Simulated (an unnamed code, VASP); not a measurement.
**One calculation of AlNi3, two programs**

```
Al Ni
1.0
     0.00000    2.83615    2.83615
     2.83615    0.00000    2.83615
     2.83615    2.83615    0.00000
Al Ni
1 3
Direct
  0.50000 0.50000 0.50000
  0.25000 0.25000 0.25000
  0.00000 0.00000 0.00000
  0.75000 0.75000 0.75000
```

Alike in both runs: functional PBE; k mesh 14 × 14 × 14; occupations gaussian, width 0.1 eV; no spin polarisation.

The unnamed code relaxed the structure, and its values are those at the end. VASP's run is a single point on that final structure, the one shown.

|  | VASP | unnamed code |
| --- | --- | --- |
| version | VASP 6.6.1 | unnamed code |
| potentials or method | VASP PAW PBE potentials, release 64 (Al, Ni) | scalar-relativistic, plane waves, PAW |
| plane-wave cutoff (eV) | 520 | 420 |
| valence electrons in the cell | 33 | 57 |

|  | VASP | unnamed code | unnamed code less VASP |
| --- | --- | --- | --- |
| gap on the k mesh at the Fermi level (eV) | none | none | - |
| pressure (GPa) | 0.0 | 0.0 | 0.00 |

A gap of «none» marks a metal or a gap that the smearing closes. The functional is the same, so the differences come from potentials, cutoffs and numerics. VASP's potentials hold 33 valence electrons a cell and the unnamed code's 57, so a difference there can come from the potentials and not from the codes.

Run times:

|  | unnamed code | VASP |
| --- | --- | --- |
| wall time | 34 s | not given |
| run on | 1 thread | 1 core |
| processor | Arm Neoverse V1 | Intel Xeon 6975P-C (Granite Rapids) |
| launch command | `dft run input.yaml --threads 1 --pin off --max-ram 2560MiB --backend cpu --events-out ev --progress --plain --runs-dir out` | `mpirun -np 1 vasp_std > vasp.out` |

Each time is that of a single run on a host shared with other jobs, which can slow it. The unnamed code's time covers its whole relaxation, of 4 steps. The unnamed code was a development build. These times show the scale of the cost.
